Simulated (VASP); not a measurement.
CsCl: single point with r2SCAN

CsCl:

```xyz
2
Lattice="0.0000 3.5100 3.5100 3.5100 0.0000 3.5100 3.5100 3.5100 0.0000" Properties=species:S:1:pos:R:3 pbc="T T T"
Cs    0.0000    0.0000    0.0000
Cl    3.5100    3.5100    3.5100
```

* Program: VASP 6.6.1
* Task: single point
* Functional: r2SCAN
* Potentials or basis: VASP PAW PBE potentials, release 64 (Cs_sv, Cl)
* Cutoff: 520 eV
* k mesh: 6 × 6 × 6
* Occupations: gaussian, width 0.05 eV
* Spin: no spin polarisation
* Dipole correction: no
* Further INCAR settings: ALGO = Normal; EDIFF = 1e-06; NBANDS = 15

| Property | Result |
| --- | --- |
| Pressure | -0.1 GPa |
| Band gap on the k mesh | 5.45 eV, indirect (least direct gap 5.47 eV) |

Levels at points of the mesh, in eV from the valence-band top:
| k point | band 6 | band 7 | band 8 | band 9 | band 10 | band 11 |
| --- | --- | --- | --- | --- | --- | --- |
| (0.00, 0.00, 0.00) | -0.02 | -0.02 | -0.02 | 5.45 | 7.57 | 7.57 |
| (0.50, 0.00, 0.00) | -0.62 | -0.35 | -0.35 | 7.40 | 8.21 | 9.33 |
| (0.50, 0.50, 0.00) | -0.01 | 0.00 | 0.00 | 5.92 | 8.08 | 9.58 |

Wall time 120 s on 1 thread of Intel Xeon 6975P-C, with other jobs on the host, peak memory 0.27 GiB.

Caveat: the PAW data sets were made with another functional, which shifts forces and pressure a little; spin-orbit coupling is left out, which moves the levels of the heavy elements. r2SCAN opens gaps a little over a GGA but as a rule still falls short of measured ones.
